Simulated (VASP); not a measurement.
# Se (P3_121) in VASP: notebook

Runs on Se. Level: PBE. Tasks: single point, relaxation of cell and atoms.

All numbers are computed with VASP 6.6.1; they aren't measurements. Logs are shortened: lines on timing, memory, paths and dates and some standing lists are left out, and cuts for length are marked.

### 1 The cell of the first run

It takes space group P3_121 (No. 152, trigonal). Conventional cell: a = 4.523 Å, b = 4.523 Å, c = 5.045 Å, α = 90.00°, β = 90.00°, γ = 120.00°. Within 3.2 Å of Se (site symmetry 2) lie 2 Se at 2.40 Å.

### 2 Single point, PBE

The input, INCAR:

```
SYSTEM = Se
PREC     = Accurate       ! precision mode
ENCUT    = 520            ! plane-wave cutoff, eV
EDIFF    = 1E-6           ! SCF threshold, eV
ISMEAR   = 0              ! smearing method
SIGMA    = 0.02           ! smearing width, eV
LREAL    = .False.        ! projectors in reciprocal space
LASPH    = .True.         ! aspherical terms in the spheres
NELM     = 100            ! most SCF steps
ALGO     = Normal         ! electronic algorithm
ISIF     = 2              ! what is computed and relaxed
LWAVE    = .False.        ! write WAVECAR
LCHARG   = .True.         ! write CHGCAR
GGA      = PE             ! functional
LELF     = .True.         ! ELF
LVHAR    = .True.       
NBANDS   = 16             ! bands
```

The input, KPOINTS:

```
Automatic mesh
0
Gamma
  9 9 8
  0 0 0
```

The input, POSCAR:

```
Se
1.0
    4.5228364356      0.0000000000      0.0000000000
   -2.2614182178      3.9168912504      0.0000000000
    0.0000000000      0.0000000000      5.0446153449
Se
3
Direct
    0.2187389510      0.0000000000      0.3333333333
    0.0000000000      0.2187389510      0.6666666667
    0.7812610490      0.7812610490      0.0000000000
```

Potentials or basis: VASP PAW PBE potentials, release 64 (Se).

Started as:

```bash
$ cat potpaw_PBE.64/Se/POTCAR > POTCAR
$ mpirun -np 1 vasp_std > vasp.out
```

OUTCAR:

```text
SYSTEM = Se
   PREC = Accurate
   ENCUT = 520
   EDIFF = 1E-6
   ISMEAR = 0
   LREAL = .False.
   LASPH = .True.
   NELM = 100
   ISIF = 2
   GGA = PE

 ion  position               nearest neighbor table
   1  0.219  0.000  0.333-   3 2.40   2 2.40
   2  0.000  0.219  0.667-   3 2.40   1 2.40
   3  0.781  0.781  0.000-   1 2.40   2 2.40

  LATTYP: Found a hexagonal cell.
 ALAT       =     4.5228364356
 C/A-ratio  =     1.1153654165

  Lattice vectors:

 A1 = (   4.5228364356,   0.0000000000,   0.0000000000)
 A2 = (  -2.2614182178,   3.9168912504,   0.0000000000)
 A3 = (   0.0000000000,   0.0000000000,   5.0446153449)

Analysis of symmetry for initial positions (statically):
=====================================================================
 Subroutine PRICEL returns:
 Original cell was already a primitive cell.

 Routine SETGRP: Setting up the symmetry group for a
 hexagonal supercell.

 Subroutine GETGRP returns: Found  6 space group operations
 (whereof  2 operations were pure point group operations)
 out of a pool of 24 trial point group operations.

The static configuration has the point symmetry C_2 .
 The point group associated with its full space group is D_3 .

Analysis of symmetry for dynamics (positions and initial velocities):
=====================================================================
 Subroutine PRICEL returns:
 Original cell was already a primitive cell.

 Routine SETGRP: Setting up the symmetry group for a
 hexagonal supercell.

 Subroutine GETGRP returns: Found  6 space group operations
 (whereof  2 operations were pure point group operations)
 out of a pool of 24 trial point group operations.

The dynamic configuration has the point symmetry C_2 .
 The point group associated with its full space group is D_3 .

 Subroutine INISYM returns: Found  6 space group operations
 (whereof  2 operations are pure point group operations),
 and found     1 'primitive' translations

----------------------------------------------------------------------------------------

                                     Primitive cell

  volume of cell :      89.3677

  direct lattice vectors                    reciprocal lattice vectors
     4.522836436  0.000000000  0.000000000     0.221100191  0.127652255  0.000000000
    -2.261418218  3.916891250  0.000000000     0.000000000  0.255304510  0.000000000
     0.000000000  0.000000000  5.044615345     0.000000000  0.000000000  0.198231170

  length of vectors
     4.522836436  4.522836436  5.044615345     0.255304510  0.255304510  0.198231170

  position of ions in fractional coordinates (direct lattice)
     0.218738951  0.000000000  0.333333333
     0.000000000  0.218738951  0.666666667
     0.781261049  0.781261049  0.000000000

  ion indices of the primitive-cell ions
   primitive index   ion index
                 1           1
                 2           2
                 3           3

----------------------------------------------------------------------------------------

 KPOINTS: Automatic mesh

Automatic generation of k-mesh.
 Grid dimensions read from file:
 generate k-points for:    9    9    8

 Generating k-lattice:

  Cartesian coordinates                     Fractional coordinates (reciprocal lattice)
     0.024566688  0.014183584  0.000000000     0.111111111  0.000000000  0.000000000
     0.000000000  0.028367168  0.000000000     0.000000000  0.111111111  0.000000000
     0.000000000  0.000000000  0.024778896     0.000000000  0.000000000  0.125000000

  Length of vectors
     0.028367168  0.028367168  0.024778896

  Shift w.r.t. Gamma in fractional coordinates (k-lattice)
     0.000000000  0.000000000  0.000000000

 Subroutine IBZKPT returns following result:
 ===========================================

 Found     81 irreducible k-points:

 Following reciprocal coordinates:
            Coordinates               Weight
  0.000000  0.000000  0.000000      1.000000
  0.111111  0.000000  0.000000      6.000000
  0.222222  0.000000  0.000000      6.000000
  0.333333  0.000000  0.000000      6.000000
  0.444444  0.000000  0.000000      6.000000
  0.111111  0.111111  0.000000      6.000000
[... 16 lines left out ...]
  0.222222  0.111111  0.125000     12.000000
 -0.111111  0.333333  0.125000     12.000000
 [... further k-points ...]
   k-points           NKPTS =     81   k-points in BZ     NKDIM =     81   number of bands    NBANDS=     16
   number of dos      NEDOS =    301   number of ions     NIONS =      3
   total plane-waves  NPLWV =  51840
   dimension x,y,z NGX =    36 NGY =   36 NGZ =   40
   dimension x,y,z NGXF=    72 NGYF=   72 NGZF=   80
   ions per type =               3
   NGX,Y,Z   is equivalent  to a cutoff of  13.23, 13.23, 13.18 a.u.
   NGXF,Y,Z  is equivalent  to a cutoff of  26.47, 26.47, 26.36 a.u.
 SYSTEM =  Se
   PREC   = accura    normal or accurate (medium, high low for compatibility)
   ISTART =      0    job   : 0-new  1-cont  2-samecut
   ICHARG =      2    charge: 1-file 2-atom 10-const
   ISPIN  =      1    spin polarized calculation?
   LNONCOLLINEAR =      F non collinear calculations
   LSORBIT =      F    spin-orbit coupling
   LASPH  =      T    aspherical Exc in radial PAW
   ENCUT  =  520.0 eV  38.22 Ry    6.18 a.u.   8.41  8.41  9.38*2*pi/ulx,y,z
   NELM   =    100;   NELMIN=  2; NELMDL= -5     # of ELM steps
   EDIFF  = 0.1E-05   stopping-criterion for ELM
   LREAL  =      F    real-space projection
   EDIFFG = 0.1E-04   stopping-criterion for IOM
   NSW    =      0    number of steps for IOM
   IBRION =     -1    ionic relax: 0-MD 1-quasi-New 2-CG
   NFREE  =      0    steps in history (QN), initial steepest desc. (CG)
   ISIF   =      2    stress and relaxation
   ISYM   =      2    0-nonsym 1-usesym 2-fastsym
   POTIM  = 0.5000    time-step for ionic-motion
   TEBEG  =    0.0;   TEEND  =   0.0 temperature during run
   PSTRESS=    0.0 pullay stress
   NELECT =      18.0000    total number of electrons
   NUPDOWN=      -1.0000    fix difference up-down
   EMIN   =  10.00;   EMAX   =-10.00  energy-range for DOS
   EFERMI =   0.00;   METHOD = LEGACY
   ISMEAR =     0;   SIGMA  =   0.02  broadening in eV -4-tet -1-fermi 0-gaus
   EFERMI_NEDOS =   21; number of points for ismear=-14 and -15
   IALGO  =     38    algorithm
   IMIX   =      4    mixing-type and parameters
     AMIX     =   0.40;   BMIX     =  1.00
     AMIX_MAG =   1.60;   BMIX_MAG =  1.00
  volume/ion in A,a.u.               =      29.79       201.03
  Fermi-wavevector in a.u.,A,eV,Ry     =   0.959634  1.813445 12.529564  0.920897
  Thomas-Fermi vector in A             =   2.088847
   LORBIT       =      0    0 simple, 1 ext, 2 COOP (PROOUT), +10 PAW based schemes
   GGA     = PE    functional components
   LHFCALC =     F    Hartree Fock is set to
   AEXX    =    0.0000 exact exchange contribution
   IVDW    =     0    specifies the selected vdW correction
   LEPSILON=     F    determine dielectric tensor
   LRPA    =     F    only Hartree local field effects (RPA)
 non-spin polarized calculation
 Gauss-broadening in eV      SIGMA  =   0.02
  energy-cutoff  :      520.00
  volume of cell :       89.37
 maximum number of plane-waves:      2461
 NGX is ok and might be reduce to    36

 number of electron      18.0000001 magnetization

 Free energy of the ion-electron system (eV)
  ---------------------------------------------------
  ext. energy  EPLUGINS =         0.00000000
  ---------------------------------------------------
  free energy    TOTEN  =       -10.51083673 eV

  energy without entropy =      -10.51083673  energy(sigma->0) =      -10.51083673

 E-fermi :   1.9698     XC(G=0):  -8.4256

 val. band max:        1.8230425150   @ k =   0.4444   0.1111   0.5000
 cond. band min:       2.8515387634   @ k =   0.3333   0.3333   0.5000
 fundamental gap:      1.0284962484
 Fermi energy:         1.9697605949

 k-point     1 :       0.0000    0.0000    0.0000
  band No.  band energies     occupation
      1     -13.5433      2.00000
      2      -9.7251      2.00000
      3      -9.7251      2.00000
      4      -1.8925      2.00000
      5      -1.8925      2.00000
      6      -1.5886      2.00000
[... 8 lines left out ...]
     15       8.4836      0.00000
     16      10.2712      0.00000

 k-point     2 :       0.1111    0.0000    0.0000
  band No.  band energies     occupation
      1     -13.5064      2.00000
      2      -9.7607      2.00000
      3      -9.7232      2.00000
      4      -2.1618      2.00000
      5      -2.0105      2.00000
      6      -1.4964      2.00000
[... 8 lines left out ...]
     15       8.7577      0.00000
     16      10.2333      0.00000

 k-point     3 :       0.2222    0.0000    0.0000
  band No.  band energies     occupation
      1     -13.4080      2.00000
      2      -9.8602      2.00000
      3      -9.7185      2.00000
      4      -2.5445      2.00000
      5      -2.2318      2.00000
      6      -1.4497      2.00000
[... 8 lines left out ...]
     15       9.4978      0.00000
     16      10.4614      0.00000

 k-point     4 :       0.3333    0.0000    0.0000
  band No.  band energies     occupation
      1     -13.2860      2.00000
      2      -9.9906      2.00000
      3      -9.7128      2.00000
      4      -2.7955      2.00000
      5      -2.4264      2.00000
      6      -1.4104      2.00000
[... 8 lines left out ...]
     15      10.3265      0.00000
     16      11.1513      0.00000
[... 324 lines left out ...]
 k-point    22 :       0.1111    0.1111    0.1250
  band No.  band energies     occupation
      1     -13.3702      2.00000
      2     -10.4854      2.00000
      3      -9.0994      2.00000
      4      -2.4714      2.00000
      5      -2.2580      2.00000
      6      -1.3643      2.00000
[... 8 lines left out ...]
     15       9.1803      0.00000
     16      10.2376      0.00000

 k-point    23 :       0.2222    0.1111    0.1250
  band No.  band energies     occupation
      1     -13.2608      2.00000
      2     -10.4894      2.00000
      3      -9.2201      2.00000
      4      -2.7231      2.00000
      5      -2.4479      2.00000
      6      -1.2902      2.00000
[... 8 lines left out ...]
     15       9.6670      0.00000
     16      10.7114      0.00000

 k-point    24 :      -0.1111    0.3333    0.1250
  band No.  band energies     occupation
      1     -13.2602      2.00000
      2     -10.5002      2.00000
      3      -9.2024      2.00000
      4      -2.7185      2.00000
      5      -2.5498      2.00000
      6      -1.3460      2.00000
[... 8 lines left out ...]
     15       9.8707      0.00000
     16      11.0505      0.00000

 [... further k-points ...]

------------------------ aborting loop because EDIFF is reached ----------------------------------------

  FORCE on cell =-STRESS in cart. coord.  units (eV):
  Direction    XX          YY          ZZ          XY          YZ          ZX
  --------------------------------------------------------------------------------------
  -------------------------------------------------------------------------------------
  Total        0.0495391      0.0495391      0.0733284      0.0000000      0.0000000      0.0000000
  in kB        0.8881337      0.8881337      1.3146263      0.0000000      0.0000000      0.0000000
  external PRESSURE =       1.0302979 kB  Pullay stress =       0.0000000 kB

 VOLUME and BASIS-vectors are now :
 -----------------------------------------------------------------------------
  energy-cutoff  :      520.00
  volume of cell :       89.37
      direct lattice vectors                 reciprocal lattice vectors
     4.522836436  0.000000000  0.000000000     0.221100191  0.127652255  0.000000000
    -2.261418218  3.916891250  0.000000000     0.000000000  0.255304510  0.000000000
     0.000000000  0.000000000  5.044615345     0.000000000  0.000000000  0.198231170

 POSITION                                       TOTAL-FORCE (eV/Angst)
 -----------------------------------------------------------------------------------
      0.98932      0.00000      1.68154         0.027396     -0.000000      0.000000
     -0.49466      0.85678      3.36308        -0.013698      0.023726     -0.000000
      1.76676      3.06011      0.00000        -0.013698     -0.023726      0.000000
 -----------------------------------------------------------------------------------
    total drift:                                0.000000      0.000001     -0.000000

  FREE ENERGIE OF THE ION-ELECTRON SYSTEM (eV)
  ---------------------------------------------------
  free  energy   TOTEN  =       -10.5108367286 eV

  energy  without entropy=      -10.5108367286  energy(sigma->0) =      -10.51083673
```

Run time: 62 s. Hardware: 1 thread of Intel Xeon Platinum 8488C (Sapphire Rapids), shared host; peak memory 0.26 GiB.

Results:

| Property | Result |
| --- | --- |
| Free energy | -10.5108 eV |
| Pressure | 0.1 GPa |
| Largest force | 0.027 eV/Å |
| Band gap on the k mesh | 1.03 eV (least direct gap 1.24 eV) |

Forces on the atoms (eV/Å):
```
Se   0.027  0.000  0.000
Se  -0.014  0.024  0.000
Se  -0.014 -0.024  0.000
```

A k mesh can miss the band edges. As with any semilocal functional, this PBE gap is likely too small.

(Continued in part 2 of 2.)
